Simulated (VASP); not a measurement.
Set up this calculation in VASP 6.6.1, as the native input.

| Property | Result |
| --- | --- |
| Task | single point |
| Functional | PBE |
| Potentials or basis | VASP PAW PBE potentials, release 64 (Al) |
| Cutoff | 520 eV |
| k mesh | 4 × 6 × 6 |
| Occupations | gaussian, width 0.1 eV |
| Spin | no spin polarisation |
| Dipole correction | no |
| Further INCAR settings | ALGO = Normal; EDIFF = 1e-06; NBANDS = 14 |

The structure of Al lies in POSCAR:

```
Al
1.0
    7.3697252600      0.0000000000      0.0000000000
    0.0000000000      2.5212524300      0.0000000000
    0.0000000000      0.0000000000      3.5645934800
Al
4
Direct
    0.7500000000      0.5000000000      0.5206230900
    0.2500000000      0.5000000000      0.4793769100
    0.0000000000      0.5000000000      0.0000000000
    0.5000000000      0.5000000000      0.0000000000
```

One way to write it, as run:

INCAR

```
  ALGO = Normal
  EDIFF = 1E-6
  ENCUT = 520
  GGA = PE
  ISIF = 2
  ISMEAR = 0
  LASPH = T
  LCHARG = F
  LREAL = F
  LWAVE = F
  NBANDS = 14
  NELM = 100
  PREC = Accurate
  SIGMA = 0.1
```

KPOINTS

```
k-points
0
Gamma
  4 6 6
```

Potentials or basis: VASP PAW PBE potentials, release 64 (Al).

Run with:

```console
$ cat potpaw_PBE.64/Al/POTCAR > POTCAR
$ mpirun -np 1 vasp_std > vasp.out
```

It gave:

* Pressure: 17.4 GPa
* Largest force: 0.501 eV/Å
* Band gap on the k mesh: zero (bands 6 and 7 overlap by 3.48 eV)

Caveat: the k points lie up to 0.42 Å⁻¹ apart, too coarse for converged energies and pressures of a metal.

Wall time 18 s on 1 thread of Intel(R) Xeon(R) Platinum 8488C (Sapphire Rapids), on a shared host, peak memory 0.18 GiB.
